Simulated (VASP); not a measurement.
Here is a VASP 6.6.1 calculation.

File INCAR:

```
PREC = Accurate
ENCUT = 1010
EDIFF = 1E-6
ISMEAR = -1
SIGMA = 0.05
LREAL = Auto
LASPH = T
NELM = 120
ALGO = Normal
ISIF = 2
LWAVE = F
LCHARG = F
GGA = CA
NBANDS = 154
GGA_COMPAT = F
```

The input KPOINTS:

```
Automatic mesh
0
Gamma
  1 1 1
```

The input POSCAR:

```
CF4
1.0
    8.9958830000      0.0000000000      0.0000000000
    0.0000000000      8.9958830000      0.0000000000
    0.0000000000      0.0000000000      8.9958830000
C F
8 32
Direct
    0.2868645579      0.1292591289      0.5245399479
    0.3212691850      0.5542535402      0.8970436810
    0.8663518634      0.5559543182      0.8957653184
   -0.0556476779      0.6780657330      0.4272176506
    0.6935728266      0.3536506644      0.2804838613
    0.4814424554      0.8418184185      0.2501811106
    0.1955450065      0.1135074789      0.9459438279
    0.6505309151      0.9891302499      0.6905603374
    0.3635107304      0.2182887439      0.6155704782
    0.3128653407     -0.0119165623      0.5526305756
    0.1403197440      0.1527365351      0.5473059176
    0.3272719309      0.1661315515      0.3937356677
    0.2081730054      0.6360465115      0.9307813363
    0.3817746407      0.4902020180      1.0132079308
    0.2682782780      0.4445366842      0.8054239923
    0.4247387388      0.6292878642      0.8285790289
    0.9089046623      0.6662603326      0.9751127266
    0.9535473060      0.4476269867      0.9105165107
    0.7283665206      0.5183371104      0.9253677488
    0.8702536483      0.5981291664      0.7509546311
    0.0171300583      0.7182952468      0.5489399984
    0.0351049475      0.6100901935      0.3341083916
   -0.1673987979      0.5839115515      0.4610998164
   -0.1128071586      0.7924513914      0.3488707001
    0.6202726292      0.4778519240      0.2850970827
    0.7282887072      0.3256934311      0.4178911620
    0.6089118767      0.2455678892      0.2279709507
    0.8098037736      0.3674013991      0.1943666897
    0.4912914052      0.7363368332      0.1507467360
    0.5905368044      0.8187745439      0.3508716154
    0.4996730171      0.9698992306      0.1862296342
    0.3466585770      0.8404844750      0.3153553687
    0.2917890328      0.2105074066      0.9989791997
    0.1108618242      0.0572261778      1.0525926138
    0.1137520352      0.1865742362      0.8467540096
    0.2676446548      0.0068253444      0.8737552500
    0.6741750643      1.1173111078      0.7635492814
    0.5256737999      0.9338827550      0.7243535737
    0.6651264806      1.0080722482      0.5456496044
    0.7561347785      0.8972104239      0.7378152873
```

Potentials or basis: VASP PAW LDA potentials, release 64 (C_h, F_h).

Run with:

```sh
$ cat potpaw_LDA.64/C_h/POTCAR potpaw_LDA.64/F_h/POTCAR > POTCAR
$ mpirun -np 1 vasp_gam > vasp.out
```

Task: What does it give for the pressure?

Result: 0.7 GPa.

Task: What does it give for the largest force?

Result: 3.153 eV/Å.

Stress tensor (GPa, compression positive):
```
 0.38 -0.68 -0.14
-0.68  1.29 -0.06
-0.14 -0.06  0.48
```

Caveat: the k points lie up to 0.70 Å⁻¹ apart; the atoms stand as in a frame of molecular dynamics.

Time and hardware: the LDA single point behind this (40 atoms in its input) needed 6.9 min of wall time on one MPI rank of AMD EPYC 7R43 (Zen 3). The host was shared with other jobs, which can slow a run.
